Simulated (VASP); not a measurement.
Set up this calculation in VASP 6.6.1, as the native input.

```yaml
Task: single point
Functional: r2SCAN
Potentials_or_basis: VASP PAW PBE potentials, release 64 (Hf_pv, O)
Cutoff: 520 eV
k_mesh: 12 × 12 × 1
Occupations: fermi-dirac, width 0.02 eV
Spin: no spin polarisation
Dipole_correction: yes
Further_INCAR_settings: ALGO = Normal; EDIFF = 1e-06; NBANDS = 18
```

System: HfO2, a slab with vacuum.

```
CELL_PARAMETERS angstrom
3.23213 0.00000 0.00000
-1.61606 2.79910 0.00000
0.00000 0.00000 29.27600
ATOMIC_POSITIONS crystal
Hf 0.00000 0.00000 0.30742
O 0.33333 0.66667 0.34020
O 0.66667 0.33333 0.27464
```

These files were run (other wordings do the same):

POSCAR

```
HfO2
1.0
    3.2321256661      0.0000000000      0.0000000000
   -1.6160628331      2.7991029351      0.0000000000
    0.0000000000      0.0000000000     29.2760023432
Hf O
1 2
Direct
    0.0000000000      0.0000000000      0.3074190217
    0.3333333333      0.6666666667      0.3401971081
    0.6666666667      0.3333333333      0.2746409353
```

INCAR.step1

```
SYSTEM = HfO2
ALGO     = Normal         ! electronic algorithm
DIPOL    = 0.5 0.5 0.307
EDIFF    = 1E-4           ! SCF threshold, eV
ENCUT    = 520            ! plane-wave cutoff, eV
GGA      = PE             ! functional
IDIPOL   = 3            
ISMEAR   = -1             ! smearing method
LASPH    = .TRUE.         ! aspherical terms in the spheres
LCHARG   = .FALSE.        ! write CHGCAR
LDIPOL   = .TRUE.       
LREAL    = .FALSE.        ! projectors in reciprocal space
LWAVE    = .TRUE.         ! write WAVECAR
NBANDS   = 18             ! bands
NELM     = 80             ! most SCF steps
PREC     = Accurate       ! precision mode
SIGMA    = 0.02           ! smearing width, eV
```

INCAR.step2

```
SYSTEM = HfO2
ALGO     = Normal         ! electronic algorithm
DIPOL    = 0.5 0.5 0.307
EDIFF    = 1E-6           ! SCF threshold, eV
ENCUT    = 520            ! plane-wave cutoff, eV
IDIPOL   = 3            
ISIF     = 2              ! what is computed and relaxed
ISMEAR   = -1             ! smearing method
ISTART   = 1            
LASPH    = .TRUE.         ! aspherical terms in the spheres
LCHARG   = .FALSE.        ! write CHGCAR
LDIPOL   = .TRUE.       
LMIXTAU  = .TRUE.       
LREAL    = .FALSE.        ! projectors in reciprocal space
LWAVE    = .FALSE.        ! write WAVECAR
METAGGA  = R2SCAN         ! meta-GGA
NBANDS   = 18             ! bands
NELM     = 80             ! most SCF steps
PREC     = Accurate       ! precision mode
SIGMA    = 0.02           ! smearing width, eV
```

KPOINTS

```
k-points
0
G
  12 12 1
  0 0 0
```

Potentials or basis: VASP PAW PBE potentials, release 64 (Hf_pv, O).

Command:

```console
$ cat potpaw_PBE.64/Hf_pv/POTCAR potpaw_PBE.64/O/POTCAR > POTCAR
$ cp INCAR.step1 INCAR
$ mpirun -np 1 vasp_std > vasp.out
$ cp INCAR.step2 INCAR
$ mpirun -np 1 vasp_std > vasp.out
```

Results of the run:

```
Largest force          : 0.216 eV/Å
Band gap on the k mesh : 5.48 eV (least direct gap 5.73 eV)
```

Caveat: the PAW data sets were made with another functional, which shifts forces and pressure a little; spin-orbit coupling is left out, which moves the levels of the heavy elements.

Run time: 6.7 min on 1 thread of AMD EPYC 9R45 96-Core Processor (Zen 5) (shared host), peak memory 0.42 GiB.
